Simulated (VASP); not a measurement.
Wanted: the native input for a VASP 6.6.1 run.

- Task: electric field gradients
- Functional: PBE
- Potentials or basis: VASP PAW PBE potentials, release 64 (Ru_pv)
- Cutoff: 520 eV
- k mesh: 10 × 10 × 10
- Occupations: fermi-dirac, width 0.03 eV
- Spin: no spin polarisation
- Dipole correction: no
- Further INCAR settings: ALGO = Normal; EDIFF = 1e-08; NBANDS = 21

The structure of Ru lies in POSCAR:

```
Ru
1.0
    0.0000000000      2.6724459283      2.7269856412
    2.6724459283      0.0000000000      2.7269856412
    2.6724459283      2.6724459283      0.0000000000
Ru
2
Direct
    0.0000000000      0.0000000000      0.0000000000
    0.2500000000      0.2500000000      0.2500000000
```

This cell differs from its parent crystal: x and y stretched by -2 %, z held.

One way to write it, as run:

INCAR

```
PREC = Accurate
ENCUT = 520
EDIFF = 1E-8
ISMEAR = -1
SIGMA = 0.03
LREAL = False
LASPH = True
NELM = 80
ALGO = Normal
ISIF = 2
LWAVE = False
LCHARG = False
GGA = PE
LEFG = True
NBANDS = 21
```

KPOINTS

```
regular mesh
0
Gamma
  10 10 10
```

Potentials or basis: VASP PAW PBE potentials, release 64 (Ru_pv).

Run with:

```bash
$ cat potpaw_PBE.64/Ru_pv/POTCAR > POTCAR
$ mpirun -np 1 vasp_std > vasp.out
```

It gave:

* Pressure: 7.6 GPa
* Band gap on the k mesh: zero (band 14 reaches 8.03 eV, above the bottom of band 15 at 7.07 eV)

Caveat: the cell differs from its parent crystal (x and y stretched by -2 %, z held); without QUAD_EFG the Cq values of the log hold for a quadrupole moment of 1 mb, not for the nuclei.

It took 44 s on 1 thread of AMD EPYC 9R45 96-Core Processor (Zen 5), on a shared host, peak memory 0.17 GiB.
